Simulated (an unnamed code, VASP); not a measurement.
## VB2Ir2F: VASP beside the unnamed code

```xyz
6
Lattice="0.0000 3.5755 0.0000 3.5755 0.0000 0.0000 1.7878 1.7878 -4.8105" Properties=species:S:1:pos:R:3 pbc="T T T"
Ir    1.7878    3.5755   -2.4053
Ir    3.5755    1.7878   -2.4053
F     0.0000    0.0000    0.0000
B     1.7878    1.7878   -3.4155
B     3.5755    3.5755   -1.3951
V     1.7878    1.7878    0.0000
```

Alike in both runs: task single point; functional PBE; k mesh 6 × 6 × 6; occupations tetrahedron; collinear spin; Hubbard terms Ir d U = 3.8 eV, V d U = 5.9 eV.

|  | VASP | unnamed code |
| --- | --- | --- |
| version | VASP 6.6.1 | unnamed code |
| potentials or method | VASP PAW PBE potentials, release 64 (Ir, F, B, V_sv) | PAW plane waves |
| plane-wave cutoff (eV) | 520 | 420 |
| valence electrons in the cell | 44 | 60 |

|  | VASP | unnamed code | unnamed code less VASP |
| --- | --- | --- | --- |
| rms of the force components (eV/Å) | 1.292 | 1.113 | -0.1789 |
| net moment per atom (μB) | 0.09 | 0.66 | +0.569 |
| size of the moment on the site where the two differ most (μB) | 0.41 | 3.02 | +2.614 |

The net moments are unlike, so the other rows may belong to different states. Site moments also hang on the region over which each program counts them. The programs project onto different local orbitals, so the same U acts differently, and such runs can settle in different states. Atom by atom the forces differ by 0.182 eV/Å (rms over components). VASP's potentials hold 44 valence electrons a cell and the unnamed code's 60, so a difference there can come from the potentials and not from the codes. The unnamed code's warnings: band table not solved further, filled band counts differ across k points, product built on unsolved table, seeded moment not kept, stability check not made, tetrahedron derivatives may miss energy slope.

Neither program's run includes spin-orbit coupling.
